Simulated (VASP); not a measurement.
Sm3F2:

```
Sm F
1.0
     5.28115    0.00000    0.00000
     0.00000    5.28115    0.00000
     0.00000    0.00000    4.86772
Sm F
3 2
Direct
  0.50000 0.00000 0.50000
  0.00000 0.50000 0.50000
  0.50000 0.50000 0.50000
  0.00000 0.00000 0.26447
  0.00000 0.00000 0.73553
```

The cell was generated, and may not be a known phase.

| Property | Result |
| --- | --- |
| Program | VASP 6.6.1 |
| Task | relaxation of cell and atoms |
| Functional | PBE |
| Potentials or basis | VASP PAW PBE potentials, release 64 (Sm_3, F), 4f in core |
| Cutoff | 600 eV |
| k mesh | 8 × 8 × 8 |
| Occupations | gaussian, width 0.1 eV |
| Spin | no spin polarisation |

At the start: pressure 2.4 GPa; volume 27.15 Å³/atom.

How do energy, volume and symmetry change on relaxing?

Over 5 steps the energy falls by 13.4 meV/atom and the volume is 28.42 Å³/atom (+4.7 %); space group P4/mmm (No. 123, to 0.1 Å) before and after.

The path:
```
step  energy change (eV)  largest force (eV/Å)  pressure (GPa)  volume (Å³)
   1              0.0000                0.0081            2.45       135.76
   2             -0.0611                0.0492           -0.55       144.03
   3             -0.0667                0.0376            0.02       142.02
   4             -0.0667                0.0383           -0.02       142.14
   5             -0.0668                0.0083            0.01       142.09
```

Final structure:
```
CELL_PARAMETERS angstrom
5.40100 0.00000 0.00000
0.00000 5.40100 0.00000
0.00000 0.00000 4.87087
ATOMIC_POSITIONS crystal
Sm 0.50000 0.00000 0.50000
Sm 0.00000 0.50000 0.50000
Sm 0.50000 0.50000 0.50000
F 0.00000 0.00000 0.26404
F 0.00000 0.00000 0.73596
```

Caveat: the run has no spin polarisation.

Cost: the PBE cell relaxation behind this (5 atoms in its input) took 15 min on one MPI rank of Intel Xeon Platinum 8488C (Sapphire Rapids). Command: `mpirun -np 1 vasp_std > vasp.out`. The host was shared with other jobs, which can slow a run.
